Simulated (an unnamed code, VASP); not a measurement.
**Two plane-wave programs on Hf2N**

```
CELL_PARAMETERS angstrom
5.06833 0.00000 0.00000
0.00000 5.25216 0.00000
0.00000 0.00000 3.20058
ATOMIC_POSITIONS crystal
Hf 0.26780 0.32300 0.00000
Hf 0.73220 0.67700 0.00000
Hf 0.76780 0.17700 0.50000
Hf 0.23220 0.82300 0.50000
N 0.00000 0.00000 0.00000
N 0.50000 0.50000 0.50000
```

Change from the starting cell: mode 4 frozen in at -0.205 Å, normal strain along x -0.0350.

Alike in both runs: task single point; functional LDA; k mesh 8 × 8 × 12; occupations gaussian, width 0.15 eV; no spin polarisation.

```csv
,VASP,unnamed code
version,VASP 6.6.1,unnamed code
potentials or method,"VASP PAW LDA potentials, release 64 (Hf_pv, N), cutoff 520 eV","scalar-relativistic, plane waves, PAW"
valence electrons in the cell,50,114
```

```tsv
	VASP	unnamed code	unnamed code less VASP
gap on the k mesh at the Fermi level (eV)	none	none	-
pressure (GPa)	7.1	7.2	+0.10
traceless stress, the component that is largest in VASP (GPa)	-5.22	-5.10	+0.130
rms of the force components (eV/Å)	0.067	0.062	-0.0050
```

LDA's correlation is that of Perdew and Zunger in VASP and of Perdew and Wang (1992) in the unnamed code. Atom by atom the forces differ by 0.005 eV/Å (rms over components). A gap of «none» marks a metal or a gap that the smearing closes. VASP's potentials hold 50 valence electrons a cell and the unnamed code's 114, so a difference there can come from the potentials and not from the codes.

Neither program's run includes spin-orbit coupling.

How long it took:

- unnamed code: 49 s of wall time on 4 threads of an Arm Neoverse N1, started by `dft run input.yaml --threads 4 --pin off --max-ram 8192MiB --backend cpu --events-out ev --progress --plain --runs-dir out`.

Each time is that of a single run on a shared host, so it is rough. A run may also have computed things that aren't shown. The unnamed code was a development build.
